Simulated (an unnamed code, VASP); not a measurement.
# Two plane-wave programs on ZrS

File INCAR:

```
SYSTEM = ZrS
PREC     = Accurate       ! precision mode
ENCUT    = 520            ! plane-wave cutoff, eV
EDIFF    = 1E-6           ! SCF threshold, eV
ISMEAR   = 0              ! smearing method
SIGMA    = 0.15           ! smearing width, eV
LREAL    = .False.        ! projectors in reciprocal space
LASPH    = .True.         ! aspherical terms in the spheres
NELM     = 100            ! most SCF steps
ALGO     = Normal         ! electronic algorithm
ISIF     = 2              ! what is computed and relaxed
LWAVE    = .False.        ! write WAVECAR
LCHARG   = .True.         ! write CHGCAR
GGA      = PS             ! functional
LELF     = .True.         ! ELF
LVHAR    = .True.       
NBANDS   = 16             ! bands
```

KPOINTS

```
Automatic mesh
0
Gamma
  20 20 20
  0 0 0
```

Contents of POSCAR:

```
ZrS
1.0
    0.0000000000      2.5830753500      2.5830753500
    2.5830753500      0.0000000000      2.5830753500
    2.5830753500      2.5830753500      0.0000000000
Zr S
1 1
Direct
    0.0821238275     -0.0821238275      0.0000000000
    0.5000000000      0.5000000000      0.5000000000
```

Input for the unnamed code:

```yaml
crystal:
  lattice:
    - [0.0, 2.58307535, 2.58307535]
    - [2.58307535, 0.0, 2.58307535]
    - [2.58307535, 2.58307535, 0.0]
  atoms:
    - { symbol: Zr, position: [0.0821238275, -0.0821238275, 0.0] }
    - { symbol: S, position: [0.5, 0.5, 0.5] }
basis:
  ecutwfc: 420
kpoints:
  mp_grid: { grid: [20, 20, 20] }
hamiltonian:
  xc: pbesol
scf:
  occupations: { method: gaussian, width: 0.15 }
output:
  forces: true
  stress: true
  eigenvalues: true
```

Change from the starting cell: all Zr atoms moved -0.300 Å, as atom 1 along Cartesian [1 -1 0].

Alike in both runs: task single point; functional PBEsol; k mesh 20 × 20 × 20; occupations gaussian, width 0.15 eV; no spin polarisation.

```csv
,VASP,unnamed code
version,VASP 6.6.1,unnamed code
potentials or method,"VASP PAW PBE potentials, release 64 (Zr_sv, S), cutoff 520 eV","scalar-relativistic, plane waves, PAW"
valence electrons in the cell,18,18
```

```tsv
	VASP	unnamed code	unnamed code less VASP
gap on the k mesh at the Fermi level (eV)	none	none	-
pressure (GPa)	6.4	6.1	-0.24
traceless stress, the component that is largest in VASP (GPa)	-7.86	-7.81	+0.043
rms of the force components (eV/Å)	1.352	1.340	-0.0115
```

VASP's potentials were made for PBE, not for PBEsol. Atom by atom the forces differ by 0.011 eV/Å (rms over components). A gap of «none» marks a metal or a gap that the smearing closes.

Cost of the runs:

- unnamed code: 19 s of wall time on 1 thread of an Intel Xeon 6975P-C (Granite Rapids), started by `dft run input.yaml --threads 1 --pin off --max-ram 2560MiB --backend cpu --events-out ev --progress --plain --runs-dir out`.

Each run was timed once on a host shared with other jobs, which can slow it. A time includes anything else that the run computed. The unnamed code was a development build. These times show the scale of the cost.
